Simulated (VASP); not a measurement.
# B3Pd in VASP: further runs

B3Pd is run at these levels: PBE; tasks: single point, relaxation of cell and atoms.

All numbers are computed with VASP 6.6.1; they aren't measurements. Logs are shortened: lines on timing, memory, paths and dates and some standing lists are left out, and cuts for length are marked.

### 1 The cell of the first run

The typed cell holds 8 atoms: a = 5.334 Å, b = 5.334 Å, c = 5.334 Å, α = 133.68°, β = 133.68°, γ = 67.59°.

The cell was generated, and may not be a known phase.

### 2 Single point, PBE

INCAR

```
  ALGO = Normal
  EDIFF = 1E-6
  ENCUT = 500
  GGA = PE
  GGA_COMPAT = False
  ISIF = 2
  ISMEAR = 0
  LASPH = True
  LCHARG = False
  LREAL = False
  LWAVE = False
  NBANDS = 29
  NELM = 120
  PREC = Accurate
  SIGMA = 0.2
```

KPOINTS

```
k-points
0
Gamma
  5 5 5
```

POSCAR

```
B3Pd
1.0
   -2.0977908049      2.0977908049      4.4326230861
    2.0977908049     -2.0977908049      4.4326230861
    2.0977908049      2.0977908049     -4.4326230861
B Pd
6 2
Direct
    0.2500000000      0.2500000000      0.0000000000
    0.7500000000      0.7500000000      0.0000000000
    0.7498823460      0.2498823460      0.9997646920
    0.2498823460      0.2501176540      0.5000000000
    0.7501176540      0.7498823460      0.5000000000
    0.2501176540      0.7501176540      0.0002353080
    0.7500000000      0.2500000000      0.5000000000
    0.2500000000      0.7500000000      0.5000000000
```

Potentials or basis: VASP PAW PBE potentials, release 64 (B, Pd).

Started as:

```
> cat potpaw_PBE.64/B/POTCAR potpaw_PBE.64/Pd/POTCAR > POTCAR
> mpirun -np 1 vasp_std > vasp.out
```

OUTCAR:

```text
EDIFF = 1E-6
   ENCUT = 500
   GGA = PE
   ISIF = 2
   ISMEAR = 0
   LASPH = True
   LREAL = False
   NELM = 120
   PREC = Accurate

 ion  position               nearest neighbor table
   1  0.250  0.250  0.000-   7 2.10   8 2.10   8 2.10   7 2.10
   2  0.750  0.750  0.000-   7 2.10   8 2.10   7 2.10   8 2.10
   3  0.750  0.250  1.000-   4 2.10   5 2.10   5 2.10   4 2.10   7 2.67   8 2.67   8 2.67   7 2.67

   4  0.250  0.250  0.500-   6 2.10   3 2.10   6 2.10   3 2.10   7 2.67   8 2.67   8 2.67   7 2.67

   5  0.750  0.750  0.500-   6 2.10   3 2.10   3 2.10   6 2.10   7 2.67   8 2.67   7 2.67   8 2.67

   6  0.250  0.750  0.000-   4 2.10   5 2.10   4 2.10   5 2.10   7 2.67   8 2.67   8 2.67   7 2.67

   7  0.750  0.250  0.500-   1 2.10   2 2.10   2 2.10   1 2.10   5 2.67   6 2.67   3 2.67   4 2.67
                             5 2.67   6 2.67   4 2.67   3 2.67   8 2.97   8 2.97   8 2.97   8 2.97
   8  0.250  0.750  0.500-   1 2.10   2 2.10   1 2.10   2 2.10   5 2.67   6 2.67   3 2.67   4 2.67
                             6 2.67   5 2.67   4 2.67   3 2.67   7 2.97   7 2.97   7 2.97   7 2.97

  LATTYP: Found a body centered tetragonal cell.
 ALAT       =     4.1955816098
 C/A-ratio  =     2.1129957648

  Lattice vectors:

 A1 = (  -2.0977908049,   2.0977908049,   4.4326230861)
 A2 = (   2.0977908049,  -2.0977908049,   4.4326230861)
 A3 = (   2.0977908049,   2.0977908049,  -4.4326230861)

Analysis of symmetry for initial positions (statically):
=====================================================================
 Subroutine PRICEL returns:
 Original cell was already a primitive cell.

 Routine SETGRP: Setting up the symmetry group for a
 body centered tetragonal supercell.

 Subroutine GETGRP returns: Found 16 space group operations
 (whereof  8 operations were pure point group operations)
 out of a pool of 16 trial point group operations.

The static configuration has the point symmetry C_4h.
 The point group associated with its full space group is D_4h.

Analysis of symmetry for dynamics (positions and initial velocities):
=====================================================================
 Subroutine PRICEL returns:
 Original cell was already a primitive cell.

 Routine SETGRP: Setting up the symmetry group for a
 body centered tetragonal supercell.

[... 111 lines left out ...]
   LREAL  =      F    real-space projection
   EDIFFG = 0.1E-04   stopping-criterion for IOM
   NSW    =      0    number of steps for IOM
   IBRION =     -1    ionic relax: 0-MD 1-quasi-New 2-CG
   NFREE  =      0    steps in history (QN), initial steepest desc. (CG)
   ISIF   =      2    stress and relaxation
   ISYM   =      2    0-nonsym 1-usesym 2-fastsym
   POTIM  = 0.5000    time-step for ionic-motion
   TEBEG  =    0.0;   TEEND  =   0.0 temperature during run
   PSTRESS=    0.0 pullay stress
   NELECT =      38.0000    total number of electrons
   NUPDOWN=      -1.0000    fix difference up-down
   EMIN   =  10.00;   EMAX   =-10.00  energy-range for DOS
   EFERMI =   0.00;   METHOD = LEGACY
   ISMEAR =     0;   SIGMA  =   0.20  broadening in eV -4-tet -1-fermi 0-gaus
   EFERMI_NEDOS =   21; number of points for ismear=-14 and -15
   IALGO  =     38    algorithm
   IMIX   =      4    mixing-type and parameters
     AMIX     =   0.40;   BMIX     =  1.00
     AMIX_MAG =   1.60;   BMIX_MAG =  1.00
  volume/ion in A,a.u.               =       9.75        65.82
  Fermi-wavevector in a.u.,A,eV,Ry     =   1.288015  2.433996 22.571835  1.658983
  Thomas-Fermi vector in A             =   2.419995
   LORBIT       =      0    0 simple, 1 ext, 2 COOP (PROOUT), +10 PAW based schemes
   GGA     = PE    functional components
   LHFCALC =     F    Hartree Fock is set to
   AEXX    =    0.0000 exact exchange contribution
   IVDW    =     0    specifies the selected vdW correction
   LEPSILON=     F    determine dielectric tensor
   LRPA    =     F    only Hartree local field effects (RPA)
 non-spin polarized calculation
 Gauss-broadening in eV      SIGMA  =   0.20
  energy-cutoff  :      500.00
  volume of cell :       78.03
 maximum number of plane-waves:      1992
   NGX = 19   NGY = 19   NGZ = 19

 number of electron      38.0000001 magnetization

 Free energy of the ion-electron system (eV)
  ---------------------------------------------------
  ext. energy  EPLUGINS =         0.00000000
  ---------------------------------------------------
  free energy    TOTEN  =       -40.46478029 eV

  energy without entropy =      -40.38334181  energy(sigma->0) =      -40.42406105

 E-fermi :   8.1892     XC(G=0): -12.2296

 val. band max:        8.1846705216   @ k =  -0.4000  -0.4000   0.2000
 cond. band min:       8.1907242175   @ k =  -0.2000   0.2000   0.0000
 fundamental gap:      0.0060536959
 Fermi energy:         8.1892037478

 k-point     1 :       0.0000    0.0000    0.0000
  band No.  band energies     occupation
      1      -4.9712      2.00000
      2      -1.2545      2.00000
      3      -0.5686      2.00000
      4       1.7569      2.00000
      5       1.7569      2.00000
      6       2.0122      2.00000
[... 565 lines left out ...]
     28      12.0955      0.00000
     29      12.1685      0.00000

------------------------ aborting loop because EDIFF is reached ----------------------------------------

  FORCE on cell =-STRESS in cart. coord.  units (eV):
  Direction    XX          YY          ZZ          XY          YZ          ZX
  --------------------------------------------------------------------------------------
  -------------------------------------------------------------------------------------
  Total        0.0093690      0.0093690     -0.0213926      0.0000000      0.0000000      0.0000000
  in kB        0.1923798      0.1923798     -0.4392664      0.0000000      0.0000000      0.0000000
  external PRESSURE =      -0.0181689 kB  Pullay stress =       0.0000000 kB

 VOLUME and BASIS-vectors are now :
 -----------------------------------------------------------------------------
  energy-cutoff  :      500.00
  volume of cell :       78.03
      direct lattice vectors                 reciprocal lattice vectors
    -2.097790805  2.097790805  4.432623086     0.000000000  0.238345978  0.112800026
     2.097790805 -2.097790805  4.432623086     0.238345978  0.000000000  0.112800026
     2.097790805  2.097790805 -4.432623086     0.238345978  0.238345978  0.000000000

 POSITION                                       TOTAL-FORCE (eV/Angst)
 -----------------------------------------------------------------------------------
      0.00000      0.00000      2.21631         0.000000      0.000000     -0.000000
      0.00000      0.00000      6.64893         0.000000      0.000000     -0.000000
      1.04840      3.14619      0.00000         0.000551      0.000551      0.000000
      1.04939      1.04840      0.00000        -0.000551      0.000551     -0.000000
      1.04840      1.04939      4.43262         0.000551     -0.000551      0.000000
      1.04939     -1.04840      4.43262        -0.000551     -0.000551     -0.000000
      0.00000      2.09779      2.21631        -0.000000      0.000000     -0.000000
      2.09779      0.00000      2.21631         0.000000      0.000000     -0.000000
 -----------------------------------------------------------------------------------
    total drift:                                0.000000      0.000000     -0.000000

  FREE ENERGIE OF THE ION-ELECTRON SYSTEM (eV)
  ---------------------------------------------------
  free  energy   TOTEN  =       -40.4647802928 eV

  energy  without entropy=      -40.3833418056  energy(sigma->0) =      -40.42406105
```

stdout:

```text
POSCAR found type information on POSCAR B Pd
 POSCAR found :  2 types and       8 ions
 scaLAPACK will be used
 LDA part: xc-table for (Slater+PW92), standard interpolation
 POSCAR, INCAR and KPOINTS ok, starting setup
 FFT: planning ... GRIDC
 FFT: planning ... GRID_SOFT
 FFT: planning ... GRID
 WAVECAR not read
 entering main loop
```

Run time: 96 s. Hardware: 1 thread of Intel Xeon 8259CL, shared host; peak memory 0.25 GiB.

What came out:

```yaml
Free_energy: -40.4648 eV
Pressure: 0.0 GPa
Band_gap_on_the_k_mesh: zero (bands 19 and 20 overlap by 2.54 eV)
```

### 3 Single point, PBE

INCAR

```
SYSTEM = B3Pd
PREC     = Accurate       ! precision mode
ENCUT    = 500            ! plane-wave cutoff, eV
EDIFF    = 1E-6           ! SCF threshold, eV
ISMEAR   = 0              ! smearing method
SIGMA    = 0.2            ! smearing width, eV
LREAL    = .False.        ! projectors in reciprocal space
LASPH    = .True.         ! aspherical terms in the spheres
NELM     = 120            ! most SCF steps
ALGO     = Normal         ! electronic algorithm
ISIF     = 2              ! what is computed and relaxed
LWAVE    = .False.        ! write WAVECAR
LCHARG   = .False.        ! write CHGCAR
GGA      = PE             ! functional
NBANDS   = 29             ! bands
GGA_COMPAT= .False.
```

KPOINTS

```
Automatic mesh
0
Gamma
  4 4 4
  0 0 0
```

POSCAR

```
B3Pd
1.0
    3.5419164508      0.0000000000      0.0000000000
    0.0000000000      3.5419164508      0.0000000000
    0.0000000000      0.0000000000      6.2125714794
B Pd
6 2
Direct
    0.0000000000      0.5000000000      0.3625969857
    0.5000000000      0.0000000000      0.3625969857
    0.0000000000      0.5000000000      0.6374030143
    0.5000000000      0.0000000000      0.6374030143
    0.5000000000      0.5000000000      0.7368834680
    0.5000000000      0.5000000000      0.2631165320
    0.0000000000      0.5000000000      0.0000000000
    0.5000000000      0.0000000000      0.0000000000
```

Potentials or basis: VASP PAW PBE potentials, release 64 (B, Pd).

Started as:

```
> cat potpaw_PBE.64/B/POTCAR potpaw_PBE.64/Pd/POTCAR > POTCAR
> mpirun -np 1 vasp_std > vasp.out
```

Wall time 65 s (1 thread of Intel Xeon 8259CL, shared host); peak memory 0.2 GiB.

It converged, with:

* Free energy: -45.3707 eV
* Pressure: 0.1 GPa
* Largest force: 0.032 eV/Å
* Band gap on the k mesh: zero (bands 19 and 20 overlap by 1.24 eV)

Forces on the atoms (eV/Å):
```
B    0.000  0.000 -0.001
B    0.000  0.000 -0.001
B    0.000  0.000  0.001
B    0.000  0.000  0.001
B    0.000  0.000  0.032
B    0.000  0.000 -0.032
Pd   0.000  0.000  0.000
Pd   0.000  0.000  0.000
```

Stress tensor (GPa, compression positive):
```
-0.19  0.00  0.00
 0.00 -0.19  0.00
 0.00  0.00  0.83
```

Levels at points of the mesh, in eV from the Fermi level:
```tsv
k point	band 17	band 18	band 19	band 20	band 21	band 22
(0.00, 0.00, 0.00)	-0.58	-0.47	0.35	0.77	0.85	3.12
(0.50, 0.00, 0.00)	-2.23	-1.02	0.00	0.18	1.29	1.50
(0.50, 0.50, 0.00)	-1.88	-1.48	0.18	1.25	1.25	1.83
(0.00, 0.00, 0.50)	-1.55	-0.58	0.73	0.85	1.45	3.02
(0.50, 0.00, 0.50)	-1.61	-1.56	-0.72	-0.51	0.64	1.43
(0.50, 0.50, 0.50)	-1.89	-1.65	-1.49	0.01	0.01	3.71
```

Caveat: the k points lie up to 0.44 Å⁻¹ apart, too coarse for converged energies and pressures of a metal.

### 4 Single point, PBE

This run uses another cell than the first one, of 9.84 Å³/atom.

INCAR

```
SYSTEM = B3Pd
  PREC = Accurate
  ENCUT = 500
  EDIFF = 1E-6
  ISMEAR = 0
  SIGMA = 0.2
  LREAL = .False.
  LASPH = .True.
  NELM = 120
  ALGO = Normal
  ISIF = 2
  LWAVE = .False.
  LCHARG = .False.
  GGA = PE
  NBANDS = 29
  GGA_COMPAT = .False.
```

KPOINTS

```
regular mesh
0
Gamma
  4 4 5
  0 0 0
```

POSCAR

```
B3Pd
1.0
    4.1802600504      0.0000000000      0.0000000000
    0.0000000000      4.1802600504      0.0000000000
    0.0000000000      0.0000000000      4.5047870124
B Pd
6 2
Direct
    0.7500283922      0.2500283922      0.0000000000
    0.2499716078      0.7499716078      0.0000000000
    0.2500283922      0.2499716078      0.0000000000
    0.7499716078      0.7500283922      0.0000000000
    0.5000000000      0.5000000000      0.5000000000
    0.0000000000      0.0000000000      0.5000000000
    0.0000000000      0.5000000000      0.5000000000
    0.5000000000      0.0000000000      0.5000000000
```

Started as:

```
> cat potpaw_PBE.64/B/POTCAR potpaw_PBE.64/Pd/POTCAR > POTCAR
> mpirun -np 1 vasp_std > vasp.out
```

Run time: 61 s. Hardware: 1 thread of Intel Xeon 8259CL, shared host; peak memory 0.19 GiB.

Results (log left out):

```yaml
Free_energy: -40.3959 eV
Pressure: 0.3 GPa
Band_gap_on_the_k_mesh: zero (bands 19 and 20 overlap by 3.39 eV)
```

Stress tensor (GPa, compression positive):
```
0.31 0.00 0.00
0.00 0.31 0.00
0.00 0.00 0.23
```

Levels at points of the mesh, in eV from the Fermi level:
| k point | band 15 | band 16 | band 17 | band 18 | band 19 | band 20 | band 21 | band 22 | band 23 | band 24 |
| --- | --- | --- | --- | --- | --- | --- | --- | --- | --- | --- |
| (0.00, 0.00, 0.00) | -2.63 | -1.99 | -1.51 | -1.15 | -1.15 | -0.47 | -0.47 | 0.07 | 2.24 | 2.24 |
| (0.50, 0.00, 0.00) | -2.55 | -2.55 | -1.36 | -1.36 | -1.05 | -1.05 | 1.75 | 1.75 | 3.36 | 3.36 |
| (0.50, 0.50, 0.00) | -2.71 | -2.71 | -1.16 | -1.16 | 0.91 | 0.91 | 1.09 | 1.09 | 3.08 | 3.08 |

Caveat: the k points lie up to 0.38 Å⁻¹ apart, too coarse for converged energies and pressures of a metal.

(Part 1 of 2 ends here.)

The gap in the log of VASP goes by the Fermi energy; the results here count the filled bands.